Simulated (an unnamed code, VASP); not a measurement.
## One calculation of Re, two programs

File INCAR:

```
PREC = Accurate
ENCUT = 560
EDIFF = 1E-6
ISMEAR = 0
SIGMA = 0.15
LREAL = F
LASPH = T
NELM = 120
ALGO = Normal
ISIF = 2
LWAVE = F
LCHARG = F
NBANDS = 22
GGA_COMPAT = F
```

KPOINTS

```
Automatic mesh
0
Gamma
  21 21 12
```

POSCAR

```
Re
1.0
    2.7653363785      0.0000000000      0.0000000000
   -1.3826681893      2.3948515538      0.0000000000
    0.0000000000      0.0000000000      4.4735766300
Re
2
Direct
    0.3333333333      0.6666666667      0.2500000000
    0.6666666667      0.3333333333      0.7500000000
```

Input for the unnamed code:

```yaml
crystal:
  lattice:
    - [2.7653363785, 0.0, 0.0]
    - [-1.3826681893, 2.3948515538, 0.0]
    - [0.0, 0.0, 4.47357663]
  atoms:
    - { symbol: Re, position: [0.3333333333, 0.6666666667, 0.25] }
    - { symbol: Re, position: [0.6666666667, 0.3333333333, 0.75] }
basis:
  ecutwfc: 420
kpoints:
  mp_grid: { grid: [21, 21, 12] }
hamiltonian:
  xc: lda
scf:
  occupations: { method: gaussian, width: 0.15 }
output:
  forces: true
  stress: true
  eigenvalues: true
```

Alike in both runs: task single point; functional LDA; k mesh 21 × 21 × 12; occupations gaussian, width 0.15 eV; no spin polarisation.

|  | VASP | unnamed code |
| --- | --- | --- |
| version | VASP 6.6.1 | unnamed code |
| potentials or method | VASP PAW LDA potentials, release 64 (Re_sv_GW) | scalar-relativistic, plane waves, PAW |
| plane-wave cutoff (eV) | 560 | 420 |
| valence electrons in the cell | 30 | 30 |

```tsv
	VASP	unnamed code	unnamed code less VASP
gap on the k mesh at the Fermi level (eV)	none	none	-
pressure (GPa)	-12.6	-12.5	+0.12
traceless stress, the component that is largest in VASP (GPa)	-1.07	-1.03	+0.041
```

LDA's correlation is that of Perdew and Zunger in VASP and of Perdew and Wang (1992) in the unnamed code. A gap of «none» marks a metal or a gap that the smearing closes.

Neither program's run includes spin-orbit coupling.
